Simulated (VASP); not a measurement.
# Ga2FeN2 (P4/mmm) in VASP: a series of runs, part 2 of 2

VASP 6.6.1. Earlier steps stand in the parts before.

**3. Single point, PBE (21.57 Å³/atom)**

This run uses another cell than the first one, of 21.57 Å³/atom.

Contents of INCAR:

```
SYSTEM = Ga2FeN2
ALGO     = Normal         ! electronic algorithm
EDIFF    = 1E-6           ! SCF threshold, eV
ENCUT    = 600            ! plane-wave cutoff, eV
GGA      = PE             ! functional
GGA_COMPAT= .FALSE.      
ISIF     = 2              ! what is computed and relaxed
ISMEAR   = 0              ! smearing method
LASPH    = .TRUE.         ! aspherical terms in the spheres
LCHARG   = .TRUE.         ! write CHGCAR
LELF     = .TRUE.         ! ELF
LREAL    = .FALSE.        ! projectors in reciprocal space
LVHAR    = .TRUE.       
LWAVE    = .FALSE.        ! write WAVECAR
NBANDS   = 34             ! bands
NELM     = 120            ! most SCF steps
PREC     = Accurate       ! precision mode
SIGMA    = 0.1            ! smearing width, eV
```

Contents of KPOINTS:

```
k-points
0
G
  8 8 6
  0 0 0
```

Contents of POSCAR:

```
Ga2FeN2
1.0
    4.7391868093      0.0000000000      0.0000000000
    0.0000000000      4.7391868093      0.0000000000
    0.0000000000      0.0000000000      4.8029907304
Ga Fe N
2 1 2
Direct
    0.0000000000      0.5000000000      0.5000000000
    0.5000000000      0.0000000000      0.5000000000
    0.0000000000      0.0000000000      0.5000000000
    0.0000000000      0.0000000000      0.8800874608
    0.0000000000      0.0000000000      0.1199125392
```

Potentials or basis: VASP PAW PBE potentials, release 64 (Ga_d, Fe_sv, N).

Launch:

```sh
$ cat potpaw_PBE.64/Ga_d/POTCAR potpaw_PBE.64/Fe_sv/POTCAR potpaw_PBE.64/N/POTCAR > POTCAR
$ mpirun -np 1 vasp_std > vasp.out
```

OUTCAR:

```text
SYSTEM = Ga2FeN2
   EDIFF = 1E-6
   ENCUT = 600
   GGA = PE
   ISIF = 2
   ISMEAR = 0
   LASPH = .TRUE.
   LREAL = .FALSE.
   NELM = 120
   PREC = Accurate

 ion  position               nearest neighbor table
   1  0.000  0.500  0.500-   3 2.37   3 2.37
   2  0.500  0.000  0.500-   3 2.37   3 2.37
   3  0.000  0.000  0.500-   4 1.83   5 1.83   1 2.37   2 2.37   1 2.37   2 2.37
   4  0.000  0.000  0.880-   5 1.15   3 1.83
   5  0.000  0.000  0.120-   4 1.15   3 1.83

  LATTYP: Found a simple tetragonal cell.
 ALAT       =     4.7391868093
[... 1091 lines left out ...]
  -------------------------------------------------------------------------------------
  Total       -1.3042756     -1.3042756     -0.7690746      0.0000000      0.0000000      0.0000000
  in kB      -19.3713787    -19.3713787    -11.4224599      0.0000000      0.0000000      0.0000000
  external PRESSURE =     -16.7217391 kB  Pullay stress =       0.0000000 kB

 VOLUME and BASIS-vectors are now :
 -----------------------------------------------------------------------------
  energy-cutoff  :      600.00
  volume of cell :      107.87
      direct lattice vectors                 reciprocal lattice vectors
     4.739186809  0.000000000  0.000000000     0.211006664  0.000000000  0.000000000
     0.000000000  4.739186809  0.000000000     0.000000000  0.211006664  0.000000000
     0.000000000  0.000000000  4.802990730     0.000000000  0.000000000  0.208203608

 POSITION                                       TOTAL-FORCE (eV/Angst)
 -----------------------------------------------------------------------------------
      0.00000      2.36959      2.40150         0.000000      0.000000     -0.000000
      2.36959      0.00000      2.40150         0.000000      0.000000     -0.000000
      0.00000      0.00000      2.40150         0.000000      0.000000     -0.000000
      0.00000      0.00000      4.22705         0.000000      0.000000     -0.786690
      0.00000      0.00000      0.57594         0.000000      0.000000      0.786690
 -----------------------------------------------------------------------------------
    total drift:                               -0.000000     -0.000000     -0.000000

  FREE ENERGIE OF THE ION-ELECTRON SYSTEM (eV)
  ---------------------------------------------------
  free  energy   TOTEN  =       -30.4879282477 eV

  energy  without entropy=      -30.4845486876  energy(sigma->0) =      -30.48623847
```

OSZICAR:

```text
N       E                     dE             d eps       ncg     rms          rms(c)
DAV:   1     0.677751669554E+03    0.67775E+03   -0.28945E+04  4674   0.245E+03
DAV:   2     0.729072442189E+02   -0.60484E+03   -0.58404E+03  4104   0.711E+02
DAV:   3    -0.267531040813E+02   -0.99660E+02   -0.96786E+02  5378   0.247E+02
DAV:   4    -0.333092006220E+02   -0.65561E+01   -0.63594E+01  5444   0.717E+01
DAV:   5    -0.335802769200E+02   -0.27108E+00   -0.26822E+00  5390   0.138E+01    0.188E+01
DAV:   6    -0.412976750964E+02   -0.77174E+01   -0.64282E+01  5824   0.776E+01    0.449E+01
DAV:   7    -0.309282986667E+02    0.10369E+02   -0.21984E+01  5402   0.717E+01    0.662E+00
DAV:   8    -0.306372515504E+02    0.29105E+00   -0.35341E+00  5546   0.113E+01    0.461E+00
DAV:   9    -0.305213788182E+02    0.11587E+00   -0.10218E+00  4884   0.105E+01    0.228E+00
DAV:  10    -0.304839865966E+02    0.37392E-01   -0.12880E-01  5274   0.298E+00    0.787E-01
DAV:  11    -0.304865495026E+02   -0.25629E-02   -0.29874E-02  5222   0.162E+00    0.441E-01
DAV:  12    -0.304876564760E+02   -0.11070E-02   -0.38992E-03  4854   0.510E-01    0.259E-01
DAV:  13    -0.304877165049E+02   -0.60029E-04   -0.14213E-03  5022   0.261E-01    0.894E-02
DAV:  14    -0.304879109787E+02   -0.19447E-03   -0.49401E-04  4392   0.139E-01    0.177E-02
DAV:  15    -0.304879186616E+02   -0.76829E-05   -0.40724E-05  5140   0.448E-02    0.974E-03
DAV:  16    -0.304879272886E+02   -0.86270E-05   -0.12914E-05  4272   0.181E-02    0.242E-03
DAV:  17    -0.304879282477E+02   -0.95909E-06   -0.11036E-06  3294   0.767E-03
   1 F= -.30487928E+02 E0= -.30486238E+02  d E =-.337956E-02
```

stdout:

```text
POSCAR found type information on POSCAR GaFeN
 POSCAR found :  3 types and       5 ions
 scaLAPACK will be used
 LDA part: xc-table for (Slater+PW92), standard interpolation
 POSCAR, INCAR and KPOINTS ok, starting setup
 FFT: planning ... GRIDC
 FFT: planning ... GRID_SOFT
 FFT: planning ... GRID
 WAVECAR not read
 entering main loop
```

Run time: 3.3 min. Hardware: 1 thread of AMD EPYC 9R45 (Zen 5), shared host; peak memory 0.38 GiB.

Results:

- Free energy: -30.4879 eV
- Pressure: -1.7 GPa
- Largest force: 0.787 eV/Å
- Band gap on the k mesh: zero (bands 26 and 27 overlap by 1.30 eV)

Forces in eV/Å, atoms in the order of the input:
```
Ga   0.000  0.000  0.000
Ga   0.000  0.000  0.000
Fe   0.000  0.000  0.000
N    0.000  0.000 -0.787
N    0.000  0.000  0.787
```

Levels at points of the mesh, in eV from the Fermi level:
```tsv
k point	band 24	band 25	band 26	band 27	band 28	band 29
(0.00, 0.00, 0.00)	-1.40	-0.47	-0.47	0.51	0.85	1.16
(0.50, 0.00, 0.00)	-2.58	-1.87	0.86	0.95	1.65	1.70
(0.50, 0.50, 0.00)	-3.23	-3.11	-2.25	0.09	1.83	1.83
(0.00, 0.00, 0.50)	-1.39	-1.14	-1.14	-0.44	0.33	0.66
(0.50, 0.00, 0.50)	-1.45	-1.33	-1.14	0.56	0.89	1.09
(0.50, 0.50, 0.50)	-2.23	-1.31	-1.31	0.31	1.30	1.30
```

Caveat: the standard files for N, O and F lose accuracy on very short bonds; the run has no spin polarisation. With open d or f shells a metallic result of PBE can be an artefact of self-interaction; +U or a hybrid may open a gap.
